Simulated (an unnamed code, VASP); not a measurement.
## Two plane-wave programs on Cu

```
CELL_PARAMETERS angstrom
0.00000 1.78879 1.78879
1.78879 0.00000 1.78879
1.78879 1.78879 0.00000
ATOMIC_POSITIONS crystal
Cu 0.00000 0.00000 0.00000
```

Alike in both runs: functional r2SCAN; k mesh 14 × 14 × 14; no spin polarisation.

The unnamed code relaxed the structure, and its values are those at the end. VASP's run is a single point on that final structure, the one shown.

```csv
,VASP,unnamed code
version,VASP 6.6.1,unnamed code
potentials or method,"VASP PAW PBE potentials, release 64 (Cu), cutoff 660 eV","plane waves, PAW"
occupations,"methfessel-paxton of order 1, width 0.1 eV","cold, width 0.1 eV"
valence electrons in the cell,11,19
```

```tsv
	VASP	unnamed code	unnamed code less VASP
pressure (GPa)	0.4	0.0	-0.45
```

VASP's potentials were made for PBE, not for r2SCAN. VASP's potentials hold 11 valence electrons a cell and the unnamed code's 19, so a difference there can come from the potentials and not from the codes.
